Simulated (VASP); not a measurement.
# HCN (I4mm) in VASP: notebook

HCN is run at these levels: PBE-based global hybrid with 10 % exact exchange, PBE; tasks: single point.

All numbers are computed with VASP 6.6.1; they aren't measurements. Logs are shortened: lines on timing, memory, paths and dates and some standing lists are left out, and cuts for length are marked.

## Step 1: The cell of the first run

It takes space group I4mm (No. 107, tetragonal). The conventional cell has a = 4.632 Å, b = 4.632 Å, c = 4.320 Å, α = 90.00°, β = 90.00°, γ = 90.00°. Within 1.6 Å of N (site symmetry 4mm) lie 1 C at 1.16 Å. C (site symmetry 4mm) has 1 H at 1.09 Å and 1 N at 1.16 Å within 1.5 Å. Within 1.5 Å of H (site symmetry 4mm) lie 1 C at 1.09 Å.

## Step 2: Single point, PBE-based global hybrid with 10 % exact exchange

The input, POSCAR:

```
HCN
1.0
   -2.3160580000      2.3160580000      2.1599010000
    2.3160580000     -2.3160580000      2.1599010000
    2.3160580000      2.3160580000     -2.1599010000
N C H
1 1 1
Direct
    0.2719290000      0.2719290000      0.0000000000
    0.0036740000      0.0036740000      0.0000000000
    0.7520970000      0.7520970000      0.0000000000
```

The input, INCAR.step1:

```
SYSTEM = HCN
PREC     = Accurate       ! precision mode
ENCUT    = 1000           ! plane-wave cutoff, eV
EDIFF    = 1E-5           ! SCF threshold, eV
ISMEAR   = -1             ! smearing method
SIGMA    = 0.05           ! smearing width, eV
LREAL    = .False.        ! projectors in reciprocal space
LASPH    = .True.         ! aspherical terms in the spheres
NELM     = 120            ! most SCF steps
ALGO     = Normal         ! electronic algorithm
ISIF     = 2              ! what is computed and relaxed
LWAVE    = .True.         ! write WAVECAR
GGA      = PE             ! functional
NBANDS   = 12             ! bands
GGA_COMPAT= .False.
```

The input, INCAR.step2:

```
SYSTEM = HCN
PREC     = Accurate       ! precision mode
ENCUT    = 1000           ! plane-wave cutoff, eV
EDIFF    = 1E-6           ! SCF threshold, eV
ISMEAR   = -1             ! smearing method
SIGMA    = 0.05           ! smearing width, eV
LREAL    = .False.        ! projectors in reciprocal space
LASPH    = .True.         ! aspherical terms in the spheres
NELM     = 120            ! most SCF steps
ALGO     = Normal         ! electronic algorithm
ISIF     = 2              ! what is computed and relaxed
LWAVE    = .False.        ! write WAVECAR
LCHARG   = .True.         ! write CHGCAR
GGA      = PE             ! functional
LHFCALC  = .True.         ! exact exchange
AEXX     = 0.1            ! exact-exchange fraction
PRECFOCK = Normal       
LELF     = .True.         ! ELF
LVHAR    = .True.       
ISTART   = 1            
NBANDS   = 12             ! bands
GGA_COMPAT= .False.
```

The input, KPOINTS:

```
Automatic mesh
0
Gamma
  5 5 5
  0 0 0
```

Potentials or basis: VASP PAW PBE potentials, release 64 (N_h, C_h, H_h).

Command:

```
$ cat potpaw_PBE.64/N_h/POTCAR potpaw_PBE.64/C_h/POTCAR potpaw_PBE.64/H_h/POTCAR > POTCAR
$ cp INCAR.step1 INCAR
$ mpirun -np 1 vasp_std > vasp.out
$ cp INCAR.step2 INCAR
$ mpirun -np 1 vasp_std > vasp.out
```

OUTCAR:

```text
SYSTEM = HCN
   PREC = Accurate
   ENCUT = 1000
   EDIFF = 1E-6
   ISMEAR = -1
   LREAL = .False.
   LASPH = .True.
   NELM = 120
   ISIF = 2
   GGA = PE
   LHFCALC = .True.
   AEXX = 0.1
   PRECFOCK = Normal
   ISTART = 1

 ion  position               nearest neighbor table
   1  0.272  0.272  0.000-   2 1.16
   2  0.004  0.004  0.000-   3 1.09   1 1.16
   3  0.752  0.752  0.000-   2 1.09

  LATTYP: Found a body centered tetragonal cell.
 ALAT       =     4.6321160000
 C/A-ratio  =     0.9325763863

  Lattice vectors:

 A1 = (  -2.3160580000,   2.3160580000,   2.1599010000)
 A2 = (   2.3160580000,  -2.3160580000,   2.1599010000)
 A3 = (   2.3160580000,   2.3160580000,  -2.1599010000)

Analysis of symmetry for initial positions (statically):
=====================================================================
 Subroutine PRICEL returns:
 Original cell was already a primitive cell.

 Routine SETGRP: Setting up the symmetry group for a
 body centered tetragonal supercell.

 Subroutine GETGRP returns: Found  8 space group operations
 (whereof  8 operations were pure point group operations)
 out of a pool of 16 trial point group operations.

The static configuration has the point symmetry C_4v.

Analysis of symmetry for dynamics (positions and initial velocities):
=====================================================================
 Subroutine PRICEL returns:
 Original cell was already a primitive cell.

 Routine SETGRP: Setting up the symmetry group for a
 body centered tetragonal supercell.

 Subroutine GETGRP returns: Found  8 space group operations
 (whereof  8 operations were pure point group operations)
 out of a pool of 16 trial point group operations.

The dynamic configuration has the point symmetry C_4v.

 Subroutine INISYM returns: Found  8 space group operations
 (whereof  8 operations are pure point group operations),
 and found     1 'primitive' translations

----------------------------------------------------------------------------------------

                                     Primitive cell

  volume of cell :      46.3439

  direct lattice vectors                    reciprocal lattice vectors
    -2.316058000  2.316058000  2.159901000     0.000000000  0.215884058  0.231492092
     2.316058000 -2.316058000  2.159901000     0.215884058  0.000000000  0.231492092
     2.316058000  2.316058000 -2.159901000     0.215884058  0.215884058  0.000000000

  length of vectors
     3.923445125  3.923445125  3.923445125     0.316535172  0.316535172  0.305306163

  position of ions in fractional coordinates (direct lattice)
     0.271929000  0.271929000  0.000000000
     0.003674000  0.003674000  0.000000000
     0.752097000  0.752097000  0.000000000

  ion indices of the primitive-cell ions
   primitive index   ion index
                 1           1
                 2           2
                 3           3

----------------------------------------------------------------------------------------

 KPOINTS: Automatic mesh

Automatic generation of k-mesh.
 Grid dimensions read from file:
 generate k-points for:    5    5    5

 Generating k-lattice:

  Cartesian coordinates                     Fractional coordinates (reciprocal lattice)
     0.000000000  0.043176812  0.046298418     0.200000000  0.000000000  0.000000000
     0.043176812  0.000000000  0.046298418     0.000000000  0.200000000  0.000000000
     0.043176812  0.043176812  0.000000000     0.000000000  0.000000000  0.200000000

  Length of vectors
     0.063307034  0.063307034  0.061061233

  Shift w.r.t. Gamma in fractional coordinates (k-lattice)
     0.000000000  0.000000000  0.000000000

 Subroutine IBZKPT returns following result:
 ===========================================

 Found     18 irreducible k-points:

 Following reciprocal coordinates:
            Coordinates               Weight
  0.000000  0.000000  0.000000      1.000000
  0.200000 -0.000000  0.000000      8.000000
  0.400000  0.000000 -0.000000      8.000000
  0.200000  0.200000  0.000000      8.000000
  0.400000  0.200000 -0.000000     16.000000
 -0.400000  0.200000  0.000000     16.000000
[... 10 lines left out ...]
 -0.400000  0.400000  0.400000      4.000000
 -0.400000 -0.400000  0.400000      2.000000
   k-points           NKPTS =     18   k-points in BZ     NKDIM =    125   number of bands    NBANDS=     12
   number of dos      NEDOS =    301   number of ions     NIONS =      3
   total plane-waves  NPLWV =  64000
   dimension x,y,z NGX =    40 NGY =   40 NGZ =   40
   dimension x,y,z NGXF=    80 NGYF=   80 NGZF=   80
   ions per type =               1   1   1
   NGX,Y,Z   is equivalent  to a cutoff of  16.95, 16.95, 16.95 a.u.
   NGXF,Y,Z  is equivalent  to a cutoff of  33.90, 33.90, 33.90 a.u.
 SYSTEM =  HCN
   PREC   = accura    normal or accurate (medium, high low for compatibility)
   ISTART =      1    job   : 0-new  1-cont  2-samecut
   ICHARG =      0    charge: 1-file 2-atom 10-const
   ISPIN  =      1    spin polarized calculation?
   LNONCOLLINEAR =      F non collinear calculations
   LSORBIT =      F    spin-orbit coupling
   LASPH  =      T    aspherical Exc in radial PAW
   ENCUT  = 1000.0 eV  73.50 Ry    8.57 a.u.  10.12 10.12 10.12*2*pi/ulx,y,z
   NELM   =    120;   NELMIN=  2; NELMDL=  0     # of ELM steps
   EDIFF  = 0.1E-05   stopping-criterion for ELM
   LREAL  =      F    real-space projection
   EDIFFG = 0.1E-04   stopping-criterion for IOM
   NSW    =      0    number of steps for IOM
   IBRION =     -1    ionic relax: 0-MD 1-quasi-New 2-CG
   NFREE  =      0    steps in history (QN), initial steepest desc. (CG)
   ISIF   =      2    stress and relaxation
   ISYM   =      3    0-nonsym 1-usesym 2-fastsym
   POTIM  = 0.5000    time-step for ionic-motion
   TEBEG  =    0.0;   TEEND  =   0.0 temperature during run
   PSTRESS=    0.0 pullay stress
   NELECT =      10.0000    total number of electrons
   NUPDOWN=      -1.0000    fix difference up-down
   EMIN   =  10.00;   EMAX   =-10.00  energy-range for DOS
   EFERMI =   0.00;   METHOD = LEGACY
   ISMEAR =    -1;   SIGMA  =   0.05  broadening in eV -4-tet -1-fermi 0-gaus
   EFERMI_NEDOS =   21; number of points for ismear=-14 and -15
   IALGO  =     38    algorithm
   IMIX   =      1    mixing-type and parameters
     AMIX     =   0.40;   BMIX     =  1.00
     AMIX_MAG =   1.60;   BMIX_MAG =  1.00
  volume/ion in A,a.u.               =      15.45       104.25
  Fermi-wavevector in a.u.,A,eV,Ry     =   0.981923  1.855565 13.118357  0.964172
  Thomas-Fermi vector in A             =   2.112966
   LORBIT       =      0    0 simple, 1 ext, 2 COOP (PROOUT), +10 PAW based schemes
   GGA     = PE    functional components
   LHFCALC =     T    Hartree Fock is set to
   PRECFOCK=normal    Normal, Fast or Accurate (Low or Medium for compatibility)
   ENCUT4O =  -1.0   cutoff for four orbital integrals eV
   NKREDX  =     1    reduce k-point grid by
   NKREDY  =     1    reduce k-point grid by
   NKREDZ  =     1    reduce k-point grid by
   AEXX    =    0.1000 exact exchange contribution
   HFSCREEN=    0.0000 screening length (either q_TF or 0.3 A-1)
   HFSCREENC=   0.0000 screening length for correlation (either q_TF or 0.3 A-1)
   ENCUTFOCK=  -1.0 apply spherical cutoff to Coloumb kernel
   IVDW    =     0    specifies the selected vdW correction
   LEPSILON=     F    determine dielectric tensor
   LRPA    =     F    only Hartree local field effects (RPA)
 non-spin polarized calculation
  energy-cutoff  :     1000.00
  volume of cell :       46.34
 maximum number of plane-waves:      3351
  NGX = 32; NGY = 32; NGZ = 32

 number of electron      10.0000000 magnetization

 Free energy of the ion-electron system (eV)
  ---------------------------------------------------
  ext. energy  EPLUGINS =         0.00000000
  ---------------------------------------------------
  free energy    TOTEN  =       -22.05041493 eV

  energy without entropy =      -22.05041493  energy(sigma->0) =      -22.05041493

 E-fermi :  -4.1216     XC(G=0):  -6.2384

 val. band max:       -5.2002060983   @ k =  -0.4000   0.4000   0.0000
 cond. band min:       2.6198131682   @ k =   0.4000   0.0000  -0.0000
 fundamental gap:      7.8200192664
 Fermi energy:        -4.1215927387

 k-point     1 :       0.0000    0.0000    0.0000
  band No.  band energies     occupation
      1     -20.4056      2.00000
      2     -11.2098      2.00000
      3      -6.8924      2.00000
      4      -5.2626      2.00000
      5      -5.2626      2.00000
      6       3.5363      0.00000
      7       3.5363      0.00000
      8       4.9329      0.00000
      9       9.6245      0.00000
     10      11.3186      0.00000
     11      12.4135      0.00000
     12      12.4135      0.00000

 k-point     2 :       0.2000   -0.0000    0.0000
  band No.  band energies     occupation
      1     -20.3573      2.00000
      2     -11.4274      2.00000
      3      -6.5577      2.00000
      4      -5.3849      2.00000
      5      -5.3734      2.00000
      6       3.2313      0.00000
      7       3.4228      0.00000
      8       5.4941      0.00000
      9       8.8309      0.00000
     10      11.1120      0.00000
     11      11.7310      0.00000
     12      13.9191      0.00000

 k-point     3 :       0.4000    0.0000   -0.0000
  band No.  band energies     occupation
      1     -20.2771      2.00000
      2     -11.7400      2.00000
      3      -6.0602      2.00000
      4      -5.5436      2.00000
      5      -5.5370      2.00000
      6       2.6198      0.00000
      7       3.2093      0.00000
      8       6.6555      0.00000
      9       8.2003      0.00000
     10      10.4513      0.00000
     11      12.0146      0.00000
     12      14.4061      0.00000
[... 196 lines left out ...]
 k-point    17 :      -0.4000    0.4000    0.4000
  band No.  band energies     occupation
      1     -20.2421      2.00000
      2     -11.1794      2.00000
      3      -7.0321      2.00000
      4      -6.0346      2.00000
      5      -6.0301      2.00000
      6       4.4610      0.00000
      7       4.5749      0.00000
      8       6.6458      0.00000
      9       7.1782      0.00000
     10      10.4148      0.00000
     11      10.7683      0.00000
     12      12.6761      0.00000

 k-point    18 :      -0.4000   -0.4000    0.4000
  band No.  band energies     occupation
      1     -20.2276      2.00000
      2     -11.4169      2.00000
      3      -6.5998      2.00000
      4      -6.0035      2.00000
      5      -6.0035      2.00000
      6       4.2654      0.00000
      7       4.2654      0.00000
      8       6.3591      0.00000
      9       6.9786      0.00000
     10      11.2518      0.00000
     11      11.3162      0.00000
     12      11.3162      0.00000

------------------------ aborting loop because EDIFF is reached ----------------------------------------

  FORCE on cell =-STRESS in cart. coord.  units (eV):
  Direction    XX          YY          ZZ          XY          YZ          ZX
  --------------------------------------------------------------------------------------
  -------------------------------------------------------------------------------------
  Total        0.0804046      0.0804046     -1.0186194      0.0000000      0.0000000      0.0000000
  in kB        2.7797070      2.7797070    -35.2151726      0.0000000      0.0000000      0.0000000
  external PRESSURE =      -9.8852529 kB  Pullay stress =       0.0000000 kB

 VOLUME and BASIS-vectors are now :
 -----------------------------------------------------------------------------
  energy-cutoff  :     1000.00
  volume of cell :       46.34
      direct lattice vectors                 reciprocal lattice vectors
    -2.316058000  2.316058000  2.159901000     0.000000000  0.215884058  0.231492092
     2.316058000 -2.316058000  2.159901000     0.215884058  0.000000000  0.231492092
     2.316058000  2.316058000 -2.159901000     0.215884058  0.215884058  0.000000000

 POSITION                                       TOTAL-FORCE (eV/Angst)
 -----------------------------------------------------------------------------------
      0.00000      0.00000      1.17468        -0.000000     -0.000000     -0.835292
      0.00000      0.00000      0.01587         0.000000      0.000000      0.860000
      0.00000      0.00000      3.24891        -0.000000     -0.000000     -0.024708
 -----------------------------------------------------------------------------------
    total drift:                               -0.000003     -0.000003     -0.000248

  FREE ENERGIE OF THE ION-ELECTRON SYSTEM (eV)
  ---------------------------------------------------
  free  energy   TOTEN  =       -22.0504149280 eV

  energy  without entropy=      -22.0504149279  energy(sigma->0) =      -22.05041493
```

It took 13 min on 1 thread of Intel Xeon Platinum 8259CL at 2.50GHz (Skylake/Cascade Lake), shared host; peak memory 0.28 GiB.

Results:

* Free energy: -22.0504 eV
* Pressure: -1.0 GPa
* Largest force: 0.860 eV/Å
* Band gap on the k mesh: 7.82 eV (least direct gap 8.16 eV)

Forces in eV/Å, atoms in the order of the input:
```
N    0.000  0.000 -0.835
C    0.000  0.000  0.860
H    0.000  0.000 -0.025
```

Stress tensor (GPa, compression positive):
```
 0.28  0.00  0.00
 0.00  0.28  0.00
 0.00  0.00 -3.52
```

Levels at points of the mesh, in eV from the valence-band top:
| k point | band 3 | band 4 | band 5 | band 6 | band 7 | band 8 |
| --- | --- | --- | --- | --- | --- | --- |
| (0.00, 0.00, 0.00) | -1.69 | -0.06 | -0.06 | 8.74 | 8.74 | 10.13 |

Caveat: this functional lacks dispersion, which holds the molecules together, so the pressure and a relaxed volume are unreliable; the PAW data sets were made with another functional, which shifts forces and pressure a little. A k mesh can miss the band edges.

## Step 3: Single point, PBE

This run uses another cell than the first one, of 17.70 Å³/atom.

The input, INCAR:

```
SYSTEM = HCN
PREC = Accurate ; ENCUT = 1330
EDIFF = 1E-6 ; ISMEAR = -1
SIGMA = 0.05 ; LREAL = .FALSE.
LASPH = .TRUE. ; NELM = 120
ALGO = Normal ; ISIF = 2
LWAVE = .FALSE. ; LCHARG = .TRUE.
GGA = PE ; LELF = .TRUE.
LVHAR = .TRUE. ; NBANDS = 12
GGA_COMPAT = .FALSE.
```

The input, KPOINTS:

```
regular mesh
0
G
  8 8 8
  0 0 0
```

The input, POSCAR:

```
HCN
1.0
   -2.4902759737      2.4902759737      2.1402220821
    2.4902759737     -2.4902759737      2.1402220821
    2.4902759737      2.4902759737     -2.1402220821
N C H
1 1 1
Direct
    0.2744557275      0.2744557275      0.0000000000
    0.0043148939      0.0043148939      0.0000000000
    0.7489293786      0.7489293786      0.0000000000
```

Potentials or basis: VASP PAW PBE potentials, release 64 (N_h, C_h, H_h).

Command:

```
$ cat potpaw_PBE.64/N_h/POTCAR potpaw_PBE.64/C_h/POTCAR potpaw_PBE.64/H_h/POTCAR > POTCAR
$ mpirun -np 1 vasp_std > vasp.out
```

Wall time 1.9 min (1 thread of Intel Xeon 6975P-C (Granite Rapids), shared host); peak memory 0.44 GiB.

It converged, with:

```yaml
Free_energy: -20.0946 eV
Pressure: 0.0 GPa
Largest_force: 0.047 eV/Å
Band_gap_on_the_k_mesh: 6.97 eV (least direct gap 7.13 eV)
```

Forces in eV/Å, atoms in the order of the input:
```
N    0.000  0.000  0.028
C    0.000  0.000 -0.047
H    0.000  0.000  0.019
```

Levels at points of the mesh, in eV from the valence-band top:
```csv
k point,band 3,band 4,band 5,band 6,band 7,band 8
"(0.00, 0.00, 0.00)",-1.38,-0.06,-0.06,8.02,8.02,8.86
"(0.50, 0.00, 0.00)",-0.42,-0.23,-0.16,6.97,7.45,10.93
"(0.50, 0.50, 0.00)",-1.40,-0.87,0.00,7.76,8.70,11.19
"(0.50, 0.50, 0.50)",-1.45,-0.66,-0.66,8.76,8.76,10.89
```

Caveat: this functional lacks dispersion, which holds the molecules together, so the pressure and a relaxed volume are unreliable; this functional lacks dispersion, which binds layers or chains, so the pressure and a relaxed spacing across them are unreliable. A k mesh can miss the band edges.
